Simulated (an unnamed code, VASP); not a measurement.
**ZrO2 in VASP and in the unnamed code**

File INCAR:

```
SYSTEM = ZrO2
ALGO     = Normal         ! electronic algorithm
EDIFF    = 1E-6           ! SCF threshold, eV
ENCUT    = 600            ! plane-wave cutoff, eV
GGA      = PE             ! functional
GGA_COMPAT= .FALSE.      
ISIF     = 2              ! what is computed and relaxed
ISMEAR   = 0              ! smearing method
LASPH    = .TRUE.         ! aspherical terms in the spheres
LCHARG   = .FALSE.        ! write CHGCAR
LREAL    = .FALSE.        ! projectors in reciprocal space
LWAVE    = .FALSE.        ! write WAVECAR
NBANDS   = 19             ! bands
NELM     = 120            ! most SCF steps
PREC     = Accurate       ! precision mode
SIGMA    = 0.020999999999999998 ! smearing width, eV
```

KPOINTS

```
k-points
0
G
  9 9 9
  0 0 0
```

File POSCAR:

```
ZrO2
1.0
    0.0000000000      2.5450727058      2.5450727058
    2.5450727058      0.0000000000      2.5450727058
    2.5450727058      2.5450727058      0.0000000000
Zr O
1 2
Direct
    0.0000000000      0.0000000000      0.0000000000
    0.7500000000      0.7500000000      0.7500000000
    0.2500000000      0.2500000000      0.2500000000
```

File input.yaml:

```yaml
crystal:
  lattice:
    - [0.0, 2.5450727058, 2.5450727058]
    - [2.5450727058, 0.0, 2.5450727058]
    - [2.5450727058, 2.5450727058, 0.0]
  atoms:
    - { symbol: Zr, position: [0.0, 0.0, 0.0] }
    - { symbol: O, position: [0.75, 0.75, 0.75] }
    - { symbol: O, position: [0.25, 0.25, 0.25] }
hamiltonian:
  xc: pbe
  pseudopotentials: { kind: paw }
kpoints:
  mp_grid: { grid: [9, 9, 9] }
scf:
  occupations: { method: gaussian, width: 0.021 }
output:
  forces: true
  stress: true
  eigenvalues: true
  write_density: true
  write_potential: true
  elf: true
  volumetric_format: npy
```

Alike in both runs: task single point; functional PBE; k mesh 9 × 9 × 9; occupations gaussian, width 0.021 eV; no spin polarisation.

|  | VASP | unnamed code |
| --- | --- | --- |
| version | VASP 6.6.1 | unnamed code |
| potentials or method | VASP PAW PBE potentials, release 64 (Zr_sv, O) | unnamed-code PAW |
| plane-wave cutoff (eV) | 600 | 420 |
| valence electrons in the cell | 24 | 24 |

The unnamed code gave:

```
gap on the k mesh at the Fermi level (eV) : 3.41
least direct gap on the mesh (eV)         : 3.89
pressure (GPa)                            : 3.7
```

Which values does VASP return?

gap on the k mesh at the Fermi level (eV): 3.40; least direct gap on the mesh (eV): 3.88; pressure (GPa): 3.8.

Noted on the unnamed code's run: odd divisions of the mesh miss points on the zone boundary, where band edges often lie, so the gap on the mesh can be too wide.

How long it took:

|  | VASP | unnamed code |
| --- | --- | --- |
| wall time | not given | 0.51 s |
| run on | 1 core | 2 threads |
| processor | Intel Xeon 8259CL | AMD EPYC 9R45 (Zen 5) |
| launch command | `mpirun -np 1 vasp_std > vasp.out` | `dft run input.yaml --threads 2 --pin off --max-ram 5632MiB --backend cpu --events-out ev --progress --plain --runs-dir out` |

Each time is that of a single run on a host shared with other jobs, which can slow it. A run may also have computed things that aren't shown. The unnamed code was a development build. These times show the scale of the cost.
